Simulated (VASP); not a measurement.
## ZrS2: single point with PBEsol

System: ZrS2, a slab with vacuum.

```
S Zr
1.0
     6.35529    0.00000    0.00000
    -3.17764    5.50384    0.00000
     0.00000    0.00000   24.24000
S Zr
6 3
Direct
  0.66667 0.66667 0.57397
  0.33458 0.99824 0.57397
  0.00298 0.33442 0.57397
  0.33491 0.33207 0.69317
  0.00020 0.66626 0.69319
  0.66910 0.00101 0.69316
  0.33469 0.66644 0.63434
  0.00140 0.99973 0.63331
  0.66811 0.33317 0.63304
```

- Program: VASP 6.6.1
- Task: single point
- Functional: PBEsol
- Potentials or basis: VASP PAW PBE potentials, release 64 (S, Zr_sv)
- Cutoff: 400 eV
- k mesh: 6 × 6 × 1
- Occupations: gaussian, width 0.04 eV
- Spin: no spin polarisation

```yaml
Largest_force: 0.140 eV/Å
Band_gap_on_the_k_mesh: 1.11 eV
```

Forces in eV/Å, atoms in the order of the input:
```
S    0.027 -0.001  0.135
S   -0.013  0.021  0.136
S   -0.014 -0.020  0.136
S    0.001  0.002 -0.138
S    0.001 -0.001 -0.140
S   -0.002 -0.001 -0.137
Zr   0.002  0.000 -0.004
Zr  -0.001  0.002  0.002
Zr   0.000 -0.003  0.011
```

Levels at points of the mesh, in eV from the valence-band top:
```csv
k point,band 32,band 33,band 34,band 35,band 36,band 37,band 38,band 39,band 40,band 41
"(0.00, 0.00, 0.00)",-1.56,-1.56,-0.83,0.00,0.00,1.64,1.64,2.34,2.35,2.59
"(0.50, 0.00, 0.00)",-1.53,-1.16,-0.94,-0.48,-0.48,1.11,2.07,2.07,2.35,2.36
"(0.00, 0.50, 0.00)",-1.54,-1.16,-0.94,-0.48,-0.47,1.11,2.07,2.07,2.35,2.36
"(0.50, 0.50, 0.00)",-1.53,-1.16,-0.94,-0.48,-0.47,1.11,2.07,2.07,2.35,2.36
```

Wall time 31 min on 1 thread of Intel Xeon 8259CL, with other jobs on the host, peak memory 0.85 GiB.

Caveat: the PAW data sets were made with another functional, which shifts forces and pressure a little.
